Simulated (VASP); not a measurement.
# Rh (I4/mmm) in VASP: further runs

The runs below take Rh through single point, with PBE.

All numbers are computed with VASP 6.6.1; they aren't measurements. Logs are shortened: lines on timing, memory, paths and dates and some standing lists are left out, and cuts for length are marked.

## 1. The cell of the first run

Symmetry: I4/mmm, No. 139, tetragonal system. The conventional cell has a = 2.622 Å, b = 2.622 Å, c = 3.993 Å, α = 90.00°, β = 90.00°, γ = 90.00°. Within 3.5 Å of Rh (site symmetry 4/mmm) lie 12 Rh at 2.62 to 2.72 Å.

## 2. Single point, PBE (strain -0.025 along x and y, +0.050 along z)

The input, INCAR:

```
  PREC = Accurate
  ENCUT = 520
  EDIFF = 1E-6
  ISMEAR = 0
  SIGMA = 0.15
  LREAL = False
  LASPH = True
  NELM = 80
  ALGO = Fast
  ISIF = 2
  LWAVE = False
  LCHARG = False
  GGA = PE
  NBANDS = 14
```

The input, KPOINTS:

```
Automatic mesh
0
Gamma
  22 22 22
```

The input, POSCAR:

```
Rh
1.0
    0.0000000000      1.8540112500      1.9966275000
    1.8540112500      0.0000000000      1.9966275000
    1.8540112500      1.8540112500      0.0000000000
Rh
1
Direct
    0.0000000000      0.0000000000      0.0000000000
```

Potentials or basis: VASP PAW PBE potentials, release 64 (Rh_pv).

Launch:

```console
cat potpaw_PBE.64/Rh_pv/POTCAR > POTCAR
mpirun -np 1 vasp_std > vasp.out
```

OUTCAR:

```text
PREC = Accurate
   ENCUT = 520
   EDIFF = 1E-6
   ISMEAR = 0
   LREAL = False
   LASPH = True
   NELM = 80
   ISIF = 2
   GGA = PE

 ion  position               nearest neighbor table
   1  0.000  0.000  0.000-

  LATTYP: Found a body centered tetragonal cell.
 ALAT       =     2.6219678545
 C/A-ratio  =     1.5229992210

  Lattice vectors:

 A1 = (  -1.8540112500,   0.0000000000,   1.9966275000)
 A2 = (   1.8540112500,   0.0000000000,   1.9966275000)
 A3 = (   0.0000000000,   1.8540112500,  -1.9966275000)

Analysis of symmetry for initial positions (statically):
=====================================================================
 Subroutine PRICEL returns:
 Original cell was already a primitive cell.

 Routine SETGRP: Setting up the symmetry group for a
 body centered tetragonal supercell.

 Subroutine GETGRP returns: Found 16 space group operations
 (whereof 16 operations were pure point group operations)
 out of a pool of 16 trial point group operations.

The static configuration has the point symmetry D_4h.

Analysis of symmetry for dynamics (positions and initial velocities):
=====================================================================
 Subroutine PRICEL returns:
 Original cell was already a primitive cell.

 Routine SETGRP: Setting up the symmetry group for a
 body centered tetragonal supercell.

 Subroutine GETGRP returns: Found 16 space group operations
 (whereof 16 operations were pure point group operations)
 out of a pool of 16 trial point group operations.

The dynamic configuration has the point symmetry D_4h.

 Subroutine INISYM returns: Found 16 space group operations
 (whereof 16 operations are pure point group operations),
 and found     1 'primitive' translations

----------------------------------------------------------------------------------------

                                     Primitive cell

  volume of cell :      13.7262

  direct lattice vectors                    reciprocal lattice vectors
     0.000000000  1.854011250  1.996627500    -0.269685526  0.269685526  0.250422275
     1.854011250  0.000000000  1.996627500     0.269685526 -0.269685526  0.250422275
     1.854011250  1.854011250  0.000000000     0.269685526  0.269685526 -0.250422275

  length of vectors
     2.724679631  2.724679631  2.621967855     0.456258569  0.456258569  0.456258569

  position of ions in fractional coordinates (direct lattice)
     0.000000000  0.000000000  0.000000000

  ion indices of the primitive-cell ions
   primitive index   ion index
                 1           1

----------------------------------------------------------------------------------------

 KPOINTS: Automatic mesh

Automatic generation of k-mesh.
 Grid dimensions read from file:
 generate k-points for:   22   22   22

 Generating k-lattice:

  Cartesian coordinates                     Fractional coordinates (reciprocal lattice)
    -0.012258433  0.012258433  0.011382831     0.045454545  0.000000000  0.000000000
     0.012258433 -0.012258433  0.011382831     0.000000000  0.045454545  0.000000000
     0.012258433  0.012258433 -0.011382831     0.000000000  0.000000000  0.045454545

  Length of vectors
     0.020739026  0.020739026  0.020739026

  Shift w.r.t. Gamma in fractional coordinates (k-lattice)
     0.000000000  0.000000000  0.000000000

 Subroutine IBZKPT returns following result:
 ===========================================

 Found    834 irreducible k-points:

 Following reciprocal coordinates:
            Coordinates               Weight
  0.000000  0.000000  0.000000      1.000000
  0.045455  0.000000  0.000000      8.000000
  0.090909  0.000000  0.000000      8.000000
  0.136364  0.000000  0.000000      8.000000
  0.181818  0.000000  0.000000      8.000000
  0.227273  0.000000  0.000000      8.000000
[... 16 lines left out ...]
  0.500000  0.045455  0.000000      8.000000
 -0.454545  0.045455  0.000000      8.000000
 [... further k-points ...]
   k-points           NKPTS =    834   k-points in BZ     NKDIM =    834   number of bands    NBANDS=     14
   number of dos      NEDOS =    301   number of ions     NIONS =      1
   total plane-waves  NPLWV =   8000
   dimension x,y,z NGX =    20 NGY =   20 NGZ =   20
   dimension x,y,z NGXF=    40 NGYF=   40 NGZF=   40
   ions per type =               1
   NGX,Y,Z   is equivalent  to a cutoff of  12.20, 12.20, 12.68 a.u.
   NGXF,Y,Z  is equivalent  to a cutoff of  24.41, 24.41, 25.36 a.u.
 SYSTEM =  unknown system
   PREC   = accura    normal or accurate (medium, high low for compatibility)
   ISTART =      0    job   : 0-new  1-cont  2-samecut
   ICHARG =      2    charge: 1-file 2-atom 10-const
   ISPIN  =      1    spin polarized calculation?
   LNONCOLLINEAR =      F non collinear calculations
   LSORBIT =      F    spin-orbit coupling
   LASPH  =      T    aspherical Exc in radial PAW
   ENCUT  =  520.0 eV  38.22 Ry    6.18 a.u.   5.07  5.07  4.88*2*pi/ulx,y,z
   NELM   =     80;   NELMIN=  2; NELMDL= -5     # of ELM steps
   EDIFF  = 0.1E-05   stopping-criterion for ELM
   LREAL  =      F    real-space projection
   EDIFFG = 0.1E-04   stopping-criterion for IOM
   NSW    =      0    number of steps for IOM
   IBRION =     -1    ionic relax: 0-MD 1-quasi-New 2-CG
   NFREE  =      0    steps in history (QN), initial steepest desc. (CG)
   ISIF   =      2    stress and relaxation
   ISYM   =      2    0-nonsym 1-usesym 2-fastsym
   POTIM  = 0.5000    time-step for ionic-motion
   TEBEG  =    0.0;   TEEND  =   0.0 temperature during run
   PSTRESS=    0.0 pullay stress
   NELECT =      15.0000    total number of electrons
   NUPDOWN=      -1.0000    fix difference up-down
   EMIN   =  10.00;   EMAX   =-10.00  energy-range for DOS
   EFERMI =   0.00;   METHOD = LEGACY
   ISMEAR =     0;   SIGMA  =   0.15  broadening in eV -4-tet -1-fermi 0-gaus
   EFERMI_NEDOS =   21; number of points for ismear=-14 and -15
   IALGO  =     68    algorithm
   IMIX   =      4    mixing-type and parameters
     AMIX     =   0.40;   BMIX     =  1.00
     AMIX_MAG =   1.60;   BMIX_MAG =  1.00
  volume/ion in A,a.u.               =      13.73        92.63
  Fermi-wavevector in a.u.,A,eV,Ry     =   1.686248  3.186546 38.687224  2.843431
  Thomas-Fermi vector in A             =   2.768946
   LORBIT       =      0    0 simple, 1 ext, 2 COOP (PROOUT), +10 PAW based schemes
   GGA     = PE    functional components
   LHFCALC =     F    Hartree Fock is set to
   AEXX    =    0.0000 exact exchange contribution
   IVDW    =     0    specifies the selected vdW correction
   LEPSILON=     F    determine dielectric tensor
   LRPA    =     F    only Hartree local field effects (RPA)
 non-spin polarized calculation
 RMM-DIIS sequential band-by-band and
 Gauss-broadening in eV      SIGMA  =   0.15
  energy-cutoff  :      520.00
  volume of cell :       13.73
 maximum number of plane-waves:       382
   NGX = 11   NGY = 11   NGZ =  9

 number of electron      15.0000006 magnetization

 Free energy of the ion-electron system (eV)
  ---------------------------------------------------
  ext. energy  EPLUGINS =         0.00000000
  ---------------------------------------------------
  free energy    TOTEN  =        -7.21997143 eV

  energy without entropy =       -7.20494129  energy(sigma->0) =       -7.21245636

 E-fermi :  11.9235     XC(G=0): -14.0403

 val. band max:       11.9202443664   @ k =   0.3182   0.0909   0.2273
 cond. band min:      11.9235197603   @ k =   0.5000   0.0455   0.4545
 fundamental gap:      0.0032753939
 Fermi energy:        11.9235021769

 k-point     1 :       0.0000    0.0000    0.0000
  band No.  band energies     occupation
      1     -34.4663      2.00000
      2     -34.4242      2.00000
      3     -34.4242      2.00000
      4       3.9655      2.00000
      5       8.3173      2.00000
      6       9.1610      2.00000
      7       9.1610      2.00000
      8      10.4063      2.00000
      9      11.4177      2.00000
     10      28.0246      0.00000
     11      31.9709      0.00000
     12      32.4791      0.00000
     13      34.1699      0.00000
     14      34.1699      0.00000

 k-point     2 :       0.0455    0.0000    0.0000
  band No.  band energies     occupation
      1     -34.4730      2.00000
      2     -34.4360      2.00000
      3     -34.4255      2.00000
      4       4.0496      2.00000
      5       8.3357      2.00000
      6       9.1363      2.00000
      7       9.1934      2.00000
      8      10.3974      2.00000
      9      11.3901      2.00000
     10      28.1458      0.00000
     11      31.9372      0.00000
     12      32.4789      0.00000
     13      33.8059      0.00000
     14      34.2948      0.00000

 k-point     3 :       0.0909    0.0000    0.0000
  band No.  band energies     occupation
      1     -34.5042      2.00000
      2     -34.4586      2.00000
      3     -34.4292      2.00000
      4       4.2948      2.00000
      5       8.3761      2.00000
      6       9.0774      2.00000
      7       9.2846      2.00000
      8      10.3851      2.00000
      9      11.3162      2.00000
     10      28.4819      0.00000
     11      31.5161      0.00000
     12      32.4793      0.00000
     13      33.4404      0.00000
     14      34.6599      0.00000

 k-point     4 :       0.1364    0.0000    0.0000
  band No.  band energies     occupation
      1     -34.5707      2.00000
      2     -34.4766      2.00000
      3     -34.4351      2.00000
      4       4.6765      2.00000
      5       8.4054      2.00000
      6       9.0181      2.00000
      7       9.4144      2.00000
      8      10.4115      2.00000
      9      11.2232      2.00000
     10      28.9413      0.00000
     11      30.4766      0.00000
     12      32.4797      0.00000
     13      33.7294      0.00000
     14      35.2355      0.00000

 k-point     5 :       0.1818    0.0000    0.0000
  band No.  band energies     occupation
      1     -34.6603      2.00000
      2     -34.4947      2.00000
      3     -34.4426      2.00000
      4       5.1410      2.00000
      5       8.4306      2.00000
      6       8.9678      2.00000
      7       9.5423      2.00000
      8      10.5339      2.00000
      9      11.1596      2.00000
     10      29.0816      0.00000
     11      29.4874      0.00000
[... 276 lines left out ...]
 k-point    22 :       0.4545    0.0455    0.0000
  band No.  band energies     occupation
      1     -35.1463      2.00000
      2     -34.5943      2.00000
      3     -34.4901      2.00000
      4       5.9025      2.00000
      5       8.3577      2.00000
      6       9.2951      2.00000
      7      11.5095      1.99991
      8      12.2967      0.00043
      9      13.0631      0.00000
     10      21.3736      0.00000
     11      27.5528      0.00000
     12      32.4794      0.00000
     13      33.1453      0.00000
     14      33.9083      0.00000

 k-point    23 :       0.5000    0.0455    0.0000
  band No.  band energies     occupation
      1     -35.1739      2.00000
      2     -34.6010      2.00000
      3     -34.4897      2.00000
      4       5.8676      2.00000
      5       8.3387      2.00000
      6       9.2431      2.00000
      7      11.8222      1.66058
      8      12.3336      0.00011
      9      13.5153      0.00000
     10      20.6785      0.00000
     11      27.3752      0.00000
     12      32.4774      0.00000
     13      32.6537      0.00000
     14      33.8338      0.00000

 k-point    24 :      -0.4545    0.0455    0.0000
  band No.  band energies     occupation
      1     -35.1731      2.00000
      2     -34.6019      2.00000
      3     -34.4867      2.00000
      4       5.8731      2.00000
      5       8.3630      2.00000
      6       9.2370      2.00000
      7      11.7587      1.87971
      8      12.2527      0.00191
      9      13.5537      0.00000
     10      20.7702      0.00000
     11      27.3927      0.00000
     12      32.4722      0.00000
     13      32.5393      0.00000
     14      34.0837      0.00000

 [... further k-points ...]

------------------------ aborting loop because EDIFF is reached ----------------------------------------

  FORCE on cell =-STRESS in cart. coord.  units (eV):
  Direction    XX          YY          ZZ          XY          YZ          ZX
  --------------------------------------------------------------------------------------
  -------------------------------------------------------------------------------------
  Total        1.1642066      1.1642066     -0.4668689      0.0000000      0.0000000      0.0000000
  in kB      135.8904315    135.8904315    -54.4946347      0.0000000      0.0000000      0.0000000
  external PRESSURE =      72.4287428 kB  Pullay stress =       0.0000000 kB

 VOLUME and BASIS-vectors are now :
 -----------------------------------------------------------------------------
  energy-cutoff  :      520.00
  volume of cell :       13.73
      direct lattice vectors                 reciprocal lattice vectors
     0.000000000  1.854011250  1.996627500    -0.269685526  0.269685526  0.250422275
     1.854011250  0.000000000  1.996627500     0.269685526 -0.269685526  0.250422275
     1.854011250  1.854011250  0.000000000     0.269685526  0.269685526 -0.250422275

 POSITION                                       TOTAL-FORCE (eV/Angst)
 -----------------------------------------------------------------------------------
      0.00000      0.00000      0.00000        -0.000000     -0.000000     -0.000000
 -----------------------------------------------------------------------------------
    total drift:                                0.000000      0.000000      0.000000

  FREE ENERGIE OF THE ION-ELECTRON SYSTEM (eV)
  ---------------------------------------------------
  free  energy   TOTEN  =        -7.2199714260 eV

  energy  without entropy=       -7.2049412857  energy(sigma->0) =       -7.21245636
```

Run time: 50 s. Hardware: 1 thread of Intel Xeon 6975P-C (Granite Rapids), shared host; peak memory 0.25 GiB.

What came out:

```
Free energy            : -7.2200 eV
Pressure               : 7.2 GPa
Band gap on the k mesh : zero (an odd number of electrons rules out a gap without spin polarisation)
```

Stress tensor (GPa, compression positive):
```
13.59  0.00  0.00
 0.00 13.59  0.00
 0.00  0.00 -5.45
```

Levels at points of the mesh, in eV from the Fermi level:
| k point | band 3 | band 4 | band 5 | band 6 | band 7 | band 8 | band 9 | band 10 | band 11 | band 12 |
| --- | --- | --- | --- | --- | --- | --- | --- | --- | --- | --- |
| (0.00, 0.00, 0.00) | -46.35 | -7.96 | -3.61 | -2.76 | -2.76 | -1.52 | -0.51 | 16.10 | 20.05 | 20.56 |
| (0.50, 0.00, 0.00) | -46.41 | -6.12 | -3.54 | -2.73 | 0.40 | 0.76 | 0.76 | 8.71 | 15.39 | 20.56 |
| (0.50, 0.50, 0.00) | -46.56 | -6.29 | -5.93 | 0.63 | 0.95 | 0.95 | 2.27 | 10.96 | 14.28 | 14.28 |
| (0.50, 0.00, 0.50) | -46.62 | -6.33 | -5.92 | 0.48 | 0.63 | 1.39 | 3.83 | 12.56 | 13.01 | 13.34 |

Caveat: the cell differs from its parent crystal (strain -0.025 along x and y, +0.050 along z); the stress differs along the axes, from -5 to 14 GPa.

## 3. Single point, PBE (strain +0.000 along x and y, +0.025 along z)

Edit INCAR of step 2 so:

```diff
@@ -7,3 +7,3 @@
   LASPH = True
-  NELM = 80
+  NELM = 60
   ALGO = Fast
```

The input, KPOINTS:

```
regular mesh
0
Gamma
  22 22 22
```

The input, POSCAR:

```
Rh
1.0
    0.0000000000      1.9015500000      1.9490887500
    1.9015500000      0.0000000000      1.9490887500
    1.9015500000      1.9015500000      0.0000000000
Rh
1
Direct
    0.0000000000      0.0000000000      0.0000000000
```

Potentials or basis: VASP PAW PBE potentials, release 64 (Rh_pv).

Launch:

```console
cat potpaw_PBE.64/Rh_pv/POTCAR > POTCAR
mpirun -np 1 vasp_std > vasp.out
```

Run time: 50 s. Hardware: 1 thread of Intel Xeon 6975P-C (Granite Rapids), shared host; peak memory 0.25 GiB.

Results (log left out):

```yaml
Free_energy: -7.2621 eV
Pressure: -0.7 GPa
Band_gap_on_the_k_mesh: zero (an odd number of electrons rules out a gap without spin polarisation)
```

Stress tensor (GPa, compression positive):
```
 1.17  0.00  0.00
 0.00  1.17  0.00
 0.00  0.00 -4.55
```

Levels at points of the mesh, in eV from the Fermi level:
| k point | band 4 | band 5 | band 6 | band 7 | band 8 | band 9 | band 10 | band 11 |
| --- | --- | --- | --- | --- | --- | --- | --- | --- |
| (0.00, 0.00, 0.00) | -7.77 | -3.13 | -2.86 | -2.86 | -1.11 | -0.80 | 16.03 | 20.61 |
| (0.50, 0.00, 0.00) | -5.91 | -3.16 | -2.89 | 0.49 | 0.61 | 0.77 | 8.40 | 15.50 |
| (0.50, 0.50, 0.00) | -6.07 | -5.71 | 0.54 | 0.93 | 0.93 | 2.90 | 11.52 | 13.49 |
| (0.50, 0.00, 0.50) | -6.08 | -5.72 | 0.51 | 0.84 | 1.07 | 3.42 | 12.20 | 12.92 |

Caveat: the cell differs from its parent crystal (strain +0.000 along x and y, +0.025 along z); the stress differs along the axes, from -5 to 1 GPa.

## 4. Single point, PBE (strain +0.000 along x and y, +0.050 along z)

The input, INCAR:

```
SYSTEM = Rh
  ALGO = Fast
  EDIFF = 1E-7
  ENCUT = 520
  GGA = PE
  ISIF = 2
  ISMEAR = 0
  LASPH = .TRUE.
  LCHARG = .FALSE.
  LREAL = .FALSE.
  LWAVE = .FALSE.
  NBANDS = 14
  NELM = 80
  PREC = Accurate
  SIGMA = 0.15
```

The input, KPOINTS:

```
k-points
0
G
  22 22 22
  0 0 0
```

The input, POSCAR:

```
Rh
1.0
    0.0000000000      1.9015500000      1.9966275000
    1.9015500000      0.0000000000      1.9966275000
    1.9015500000      1.9015500000      0.0000000000
Rh
1
Direct
    0.0000000000      0.0000000000      0.0000000000
```

Launch:

```console
cat potpaw_PBE.64/Rh_pv/POTCAR > POTCAR
mpirun -np 1 vasp_std > vasp.out
```

It took 52 s on 1 thread of Intel Xeon 6975P-C (Granite Rapids), shared host; peak memory 0.26 GiB.

It converged, with:

```yaml
Free_energy: -7.2431 eV
Pressure: -6.1 GPa
Band_gap_on_the_k_mesh: zero (an odd number of electrons rules out a gap without spin polarisation)
```

Stress tensor (GPa, compression positive):
```
 -2.60   0.00   0.00
  0.00  -2.60   0.00
  0.00   0.00 -13.23
```

Levels at points of the mesh, in eV from the Fermi level:
```
           k point  band 5  band 6  band 7  band 8  band 9  band 10
(0.00, 0.00, 0.00)   -3.17   -2.66   -2.66   -1.23   -0.62    16.07
(0.50, 0.00, 0.00)   -3.15   -2.65    0.41    0.64    0.81     8.18
(0.50, 0.50, 0.00)   -5.49    0.54    0.88    0.88    2.57    10.81
(0.50, 0.00, 0.50)   -5.50    0.47    0.69    1.14    3.56    12.12
```

Caveat: the cell differs from its parent crystal (strain +0.000 along x and y, +0.050 along z); the stress differs along the axes, from -13 to -3 GPa.

## 5. Overview

```csv
cell,further INCAR settings,gap on the mesh (eV),pressure (GPa)
"a = 2.725, b = 2.725, c = 2.622 Å, angles 61.2, 61.2, 57.5°, 1 atom",ALGO = Fast; EDIFF = 1e-06; NBANDS = 14,none,7.2
"a = 2.723, b = 2.723, c = 2.689 Å, angles 60.4, 60.4, 59.2°, 1 atom",ALGO = Fast; EDIFF = 1e-06; NBANDS = 14,none,-0.7
"a = 2.757, b = 2.757, c = 2.689 Å, angles 60.8, 60.8, 58.4°, 1 atom",ALGO = Fast; EDIFF = 1e-07; NBANDS = 14,none,-6.1
```

Alike in all rows: task single point; level PBE; potentials or basis VASP PAW PBE potentials, release 64 (Rh_pv); no spin polarisation; k mesh 22 × 22 × 22; cutoff (eV) 520; smearing gaussian 0.15 eV.

Caveats: the stress differs along the axes, from -5 to 14 GPa (at least some runs); the stress differs along the axes, from -5 to 1 GPa (at least some runs); the stress differs along the axes, from -13 to -3 GPa (at least some runs).

Absolute energies hang on the potentials; compare differences alone.
